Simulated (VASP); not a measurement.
Ti:

```
Ti
1.0
     0.00000    2.05598    2.05598
     2.05598    0.00000    2.05598
     2.05598    2.05598    0.00000
Ti
1
Direct
  0.00000 0.00000 0.00000
```

This isn't the form of Ti at room conditions, which is hcp.

Base run:

```yaml
Program: VASP 6.6.1
Functional: PBE
Potentials_or_basis: VASP PAW PBE potentials, release 64 (Ti_sv)
Cutoff: 520 eV
k_mesh: 20 × 20 × 20
Occupations: gaussian, width 0.15 eV
Spin: collinear spin
Starting_moments: "[0.75] μB"
Fixed_moment: 0.75 μB
```

Its results: pressure 1.3 GPa; site moments Ti +0.51 μB.

Q: The run is repeated on the same cell with these changes: fixed moment from 0.75 μB to 0.5 μB; moments at the start from [0.75] to [0.5]. What comes out?

A: Pressure 0.4 GPa; site moments Ti +0.34 μB.

Caveats: the total moment is fixed, so each spin has its own Fermi level and the state may be an excited one.

Of two timed runs behind this (PBE single point), the shorter needed 40 s of wall time and the longer 46 s, on one MPI rank of Intel Xeon 6975P-C (Granite Rapids). Launch command: `mpirun -np 1 vasp_std > vasp.out`. The hosts were shared with other jobs.
